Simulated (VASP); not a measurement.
Write the native input for VASP 6.6.1 that does the following.

- Task: relaxation of shape and atoms at fixed volume
- Functional: PBE
- Potentials or basis: VASP PAW PBE potentials, release 64 (Pa, S)
- Cutoff: 600 eV
- k mesh: 6 × 6 × 6
- Occupations: gaussian, width 0.05 eV
- Spin: collinear spin
- Starting moments: [1.02, -0.01] μB
- Hubbard terms: Pa f U = 3.0 eV
- Dipole correction: no
- Further INCAR settings: ALGO = Normal; EDIFF = 1e-07; IBRION = 2; EDIFFG = -0.01; NSW = 60; ISIF = 4

The structure of PaS lies in POSCAR:

```
PaS
1.0
    3.7255974500      0.0000000000      0.0000000000
   -1.8627987250      3.2264620360      0.0000000000
    0.0000000000      0.0000000000      3.9083605532
Pa S
1 1
Direct
    0.0000000000      0.0000000000     -0.0000009902
    0.6666666667      0.3333333333      0.5000009902
```

The input as run:

INCAR

```
PREC = Accurate ; ENCUT = 600
EDIFF = 1E-7 ; ISMEAR = 0
SIGMA = 0.05 ; LREAL = F
LASPH = T ; NELM = 150
ALGO = Normal ; ISIF = 4
LWAVE = F ; LCHARG = F
ISPIN = 2 ; MAGMOM = 1.02 -0.01
LORBIT = 11 ; LMAXMIX = 6
LDAU = T ; LDAUTYPE = 2
LDAUL = 3 -1 ; LDAUU = 3 0
LDAUJ = 0 0 ; LDAUPRINT = 1
GGA = PE ; IBRION = 2
NSW = 60 ; EDIFFG = -0.01
```

KPOINTS

```
regular mesh
0
Gamma
  6 6 6
```

Potentials or basis: VASP PAW PBE potentials, release 64 (Pa, S).

Run with:

```console
$ cat potpaw_PBE.64/Pa/POTCAR potpaw_PBE.64/S/POTCAR > POTCAR
$ mpirun -np 1 vasp_std > vasp.out
```

Results of the run:

```
Energy gained by relaxing                             : 1.5 meV/atom
Ionic steps                                           : 3
Pressure after relaxing                               : -6.6 GPa
Net moment                                            : 0.76 μB per cell
Site moments                                          : Pa +0.64; S -0.03 μB
Valence electrons inside the program's atomic spheres : Pa 10.42; S 3.72
```

Run time: 2.6 min on 1 thread of Intel(R) Xeon(R) Platinum 8488C (Sapphire Rapids), on a shared host, peak memory 0.23 GiB.
